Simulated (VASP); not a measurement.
# LiNbO3 (R-3) in VASP: relaxation of shape and atoms at fixed volume with LDA

Aim: the relaxation of shape and atoms at fixed volume of LiNbO3 with LDA.

Everything below comes from runs of VASP 6.6.1. Logs are shortened: lines on timing, memory, paths and dates and some standing lists are left out, and cuts for length are marked.

**1. The cell of the first run**

The structure is trigonal, space group R-3 (No. 148). The conventional cell has a = 4.981 Å, b = 4.981 Å, c = 13.015 Å, α = 90.00°, β = 90.00°, γ = 120.00°. Within 2.6 Å of Li (site symmetry 3) lie 6 O at 1.96 to 2.07 Å. Nb (site symmetry 3) has 6 O at 1.85 to 2.05 Å within 2.4 Å. Within 2.4 Å of O (site symmetry 1) lie 2 Nb at 1.85 to 2.05 Å and 2 Li at 1.96 to 2.07 Å.

**2. Relaxation of shape and atoms at fixed volume, LDA (9.32 Å³/atom)**

File INCAR:

```
ALGO = Normal
EDIFF = 1E-7
EDIFFG = -0.01
ENCUT = 600
IBRION = 2
ISIF = 4
ISMEAR = 0
LASPH = True
LCHARG = False
LREAL = False
LWAVE = False
NELM = 80
NSW = 50
PREC = Accurate
SIGMA = 0.02
```

File KPOINTS:

```
k-points
0
Gamma
  6 6 6
```

File POSCAR:

```
LiNbO3
1.0
    2.4906170244      1.4379584095      4.3382746514
   -2.4906170244      1.4379584095      4.3382746514
    0.0000000000     -2.8759168190      4.3382746514
Li Nb O
2 2 6
Direct
    0.3573637289      0.3573637289      0.3573637289
    0.6426362711      0.6426362711      0.6426362711
    0.1417110378      0.1417110378      0.1417110378
    0.8582889622      0.8582889622      0.8582889622
    0.5582505244      0.9525490854      0.2341802249
    0.2341802249      0.5582505244      0.9525490854
    0.9525490854      0.2341802249      0.5582505244
    0.4417494756      0.0474509146      0.7658197751
    0.7658197751      0.4417494756      0.0474509146
    0.0474509146      0.7658197751      0.4417494756
```

Potentials or basis: VASP PAW LDA potentials, release 64 (Li_sv, Nb_sv, O).

The run is started by

```sh
cat potpaw_LDA.64/Li_sv/POTCAR potpaw_LDA.64/Nb_sv/POTCAR potpaw_LDA.64/O/POTCAR > POTCAR
mpirun -np 1 vasp_std > vasp.out
```

OUTCAR:

```text
EDIFF = 1E-7
   EDIFFG = -0.01
   ENCUT = 600
   IBRION = 2
   ISIF = 4
   ISMEAR = 0
   LASPH = True
   LREAL = False
   NELM = 80
   NSW = 50
   PREC = Accurate

 ion  position               nearest neighbor table
   1  0.357  0.357  0.357-  10 1.96   8 1.96   9 1.96   5 2.07   6 2.07   7 2.07   3 2.81
   2  0.643  0.643  0.643-   7 1.96   5 1.96   6 1.96   8 2.07   9 2.07  10 2.07   4 2.81
   3  0.142  0.142  0.142-   9 1.85   8 1.85  10 1.85   5 2.05   6 2.05   7 2.05   1 2.81   4 2.95
                             4 2.95   4 2.95
   4  0.858  0.858  0.858-   6 1.85   5 1.85   7 1.85   8 2.05   9 2.05  10 2.05   2 2.81   3 2.95
                             3 2.95   3 2.95
   5  0.558  0.953  0.234-   4 1.85   2 1.96   3 2.05   1 2.07
   6  0.234  0.558  0.953-   4 1.85   2 1.96   3 2.05   1 2.07
   7  0.953  0.234  0.558-   4 1.85   2 1.96   3 2.05   1 2.07
   8  0.442  0.047  0.766-   3 1.85   1 1.96   4 2.05   2 2.07
   9  0.766  0.442  0.047-   3 1.85   1 1.96   4 2.05   2 2.07
  10  0.047  0.766  0.442-   3 1.85   1 1.96   4 2.05   2 2.07

  LATTYP: Found a trigonal (rhomboedric) cell.
 ALAT       =     5.2049519211
 COS(alpha) =     0.5420580217

  Lattice vectors:

 A1 = (   2.4906170244,   1.4379584095,   4.3382746514)
 A2 = (  -2.4906170244,   1.4379584095,   4.3382746514)
 A3 = (   0.0000000000,  -2.8759168190,   4.3382746514)

Analysis of symmetry for initial positions (statically):
=====================================================================
 Subroutine PRICEL returns:
 Original cell was already a primitive cell.

 Routine SETGRP: Setting up the symmetry group for a
 trigonal (rhombohedral) supercell.

 Subroutine GETGRP returns: Found  6 space group operations
 (whereof  6 operations were pure point group operations)
 out of a pool of 12 trial point group operations.

The static configuration has the point symmetry S_6 .

Analysis of symmetry for dynamics (positions and initial velocities):
=====================================================================
 Subroutine PRICEL returns:
 Original cell was already a primitive cell.

 Routine SETGRP: Setting up the symmetry group for a
 trigonal (rhombohedral) supercell.

 Subroutine GETGRP returns: Found  6 space group operations
 (whereof  6 operations were pure point group operations)
 out of a pool of 12 trial point group operations.

The dynamic configuration has the point symmetry S_6 .

 Subroutine INISYM returns: Found  6 space group operations
 (whereof  6 operations are pure point group operations),
 and found     1 'primitive' translations

----------------------------------------------------------------------------------------

                                     Primitive cell

[... 115 lines left out ...]
   TEBEG  =    0.0;   TEEND  =   0.0 temperature during run
   PSTRESS=    0.0 pullay stress
   NELECT =      68.0000    total number of electrons
   NUPDOWN=      -1.0000    fix difference up-down
   EMIN   =  10.00;   EMAX   =-10.00  energy-range for DOS
   EFERMI =   0.00;   METHOD = LEGACY
   ISMEAR =     0;   SIGMA  =   0.02  broadening in eV -4-tet -1-fermi 0-gaus
   EFERMI_NEDOS =   21; number of points for ismear=-14 and -15
   IALGO  =     38    algorithm
   IMIX   =      4    mixing-type and parameters
     AMIX     =   0.40;   BMIX     =  1.00
     AMIX_MAG =   1.60;   BMIX_MAG =  1.00
  volume/ion in A,a.u.               =       9.32        62.91
  Fermi-wavevector in a.u.,A,eV,Ry     =   1.473683  2.784856 29.548321  2.171740
  Thomas-Fermi vector in A             =   2.588546
   LORBIT       =      0    0 simple, 1 ext, 2 COOP (PROOUT), +10 PAW based schemes
   GGA     = CA    functional components
   LHFCALC =     F    Hartree Fock is set to
   AEXX    =    0.0000 exact exchange contribution
   IVDW    =     0    specifies the selected vdW correction
   LEPSILON=     F    determine dielectric tensor
   LRPA    =     F    only Hartree local field effects (RPA)
 conjugate gradient relaxation of ions
 non-spin polarized calculation
 Gauss-broadening in eV      SIGMA  =   0.02
  energy-cutoff  :      600.00
  volume of cell :       93.22
 maximum number of plane-waves:      3124
 NGX is ok and might be reduce to    42
   NGX = 21   NGY = 21   NGZ = 21

--------------------------------------- Ionic step        1  -------------------------------------------

 number of electron      67.9999990 magnetization

 Free energy of the ion-electron system (eV)
  ---------------------------------------------------
  ext. energy  EPLUGINS =         0.00000000
  ---------------------------------------------------
  free energy    TOTEN  =       -86.56630095 eV

  energy without entropy =      -86.56630095  energy(sigma->0) =      -86.56630095

------------------------ aborting loop because EDIFF is reached ----------------------------------------

  FORCE on cell =-STRESS in cart. coord.  units (eV):
  Direction    XX          YY          ZZ          XY          YZ          ZX
  --------------------------------------------------------------------------------------
  -------------------------------------------------------------------------------------
  Total       12.6724388     12.6724388     10.7774740     -0.0000000      0.0000000      0.0000000
  in kB      217.7956563    217.7956563    185.2277256     -0.0000000      0.0000000      0.0000000
  external PRESSURE =     206.9396794 kB  Pullay stress =       0.0000000 kB
[... 295 lines left out ...]
--------------------------------------- Ionic step        8  -------------------------------------------

 number of electron      67.9999986 magnetization

 Free energy of the ion-electron system (eV)
  ---------------------------------------------------
  ext. energy  EPLUGINS =         0.00000000
  ---------------------------------------------------
  free energy    TOTEN  =       -86.61725757 eV

  energy without entropy =      -86.61725757  energy(sigma->0) =      -86.61725757

 E-fermi :   4.7203     XC(G=0): -12.0454

 val. band max:        4.5378943223   @ k =   0.3333   0.3333   0.0000
 cond. band min:       8.3105023168   @ k =   0.5000  -0.0000  -0.1667
 fundamental gap:      3.7726079944
 Fermi energy:         4.7202758355

 k-point     1 :       0.0000    0.0000    0.0000
  band No.  band energies     occupation
      1     -49.0347      2.00000
      2     -48.8956      2.00000
      3     -36.1256      2.00000
      4     -36.1007      2.00000
      5     -25.8959      2.00000
      6     -25.8959      2.00000
[... 1021 lines left out ...]
     39       9.9451      0.00000
     40      10.2274      0.00000

 [... further k-points ...]
[... 5 lines left out ...]
  --------------------------------------------------------------------------------------
  -------------------------------------------------------------------------------------
  Total        9.1564475      9.1564475      9.2176737     -0.0000000      0.0000000      0.0000000
  in kB      157.3678534    157.3678534    158.4201208     -0.0000004      0.0000000      0.0000000
  external PRESSURE =     157.7186092 kB  Pullay stress =       0.0000000 kB
[... 25 lines left out ...]
  FREE ENERGIE OF THE ION-ELECTRON SYSTEM (eV)
  ---------------------------------------------------
  free  energy   TOTEN  =       -86.6172575659 eV

  energy  without entropy=      -86.6172575659  energy(sigma->0) =      -86.61725757

 reached required accuracy - stopping structural energy minimisation
```

Run time: 19 min. Hardware: 1 thread of Intel Xeon Platinum 8488C (Sapphire Rapids), shared host; peak memory 0.32 GiB.

Results:

```yaml
Free_energy: -86.6173 eV
Energy_gained_by_relaxing: 5.1 meV/atom
Ionic_steps: 8
Pressure_after_relaxing: 15.8 GPa
Largest_force_after_relaxing: 0.009 eV/Å
Band_gap_on_the_k_mesh: 3.77 eV (least direct gap 3.86 eV)
```

Forces in eV/Å, atoms in the order of the input:
```
Li   0.000  0.000  0.008
Li   0.000  0.000 -0.008
Nb   0.000  0.000 -0.009
Nb   0.000  0.000  0.009
O    0.002 -0.001 -0.003
O    0.000  0.002 -0.003
O   -0.002 -0.001 -0.003
O   -0.002  0.001  0.003
O    0.000 -0.002  0.003
O    0.002  0.001  0.003
```

Step by step:
| step | energy change (eV) | largest force (eV/Å) | pressure (GPa) | volume (Å³) |
| --- | --- | --- | --- | --- |
| 1 | 0.0000 | 0.7034 | 20.69 | 93.22 |
| 2 | -0.0244 | 0.5025 | 13.59 | 93.22 |
| 3 | -0.0452 | 0.2170 | 16.37 | 93.22 |
| 4 | -0.0502 | 0.0474 | 15.94 | 93.22 |
| 5 | -0.0504 | 0.0438 | 15.81 | 93.22 |
| 6 | -0.0508 | 0.0165 | 15.82 | 93.22 |
| 7 | -0.0509 | 0.0140 | 15.82 | 93.22 |
| 8 | -0.0510 | 0.0089 | 15.77 | 93.22 |

Final structure:
```
Li Nb O
1.0
     2.50061    1.44373    4.30367
    -2.50061    1.44373    4.30367
     0.00000   -2.88745    4.30367
Li Nb O
2 2 6
Direct
  0.35752 0.35752 0.35752
  0.64248 0.64248 0.64248
  0.14082 0.14082 0.14082
  0.85918 0.85918 0.85918
  0.55708 0.95132 0.23933
  0.23933 0.55708 0.95132
  0.95132 0.23933 0.55708
  0.44292 0.04868 0.76067
  0.76067 0.44292 0.04868
  0.04868 0.76067 0.44292
```

Caveat: the cutoff is under 1.25 times the usual one of these potentials, so pressure, stress and relaxed cells hold a basis-set (Pulay) error.
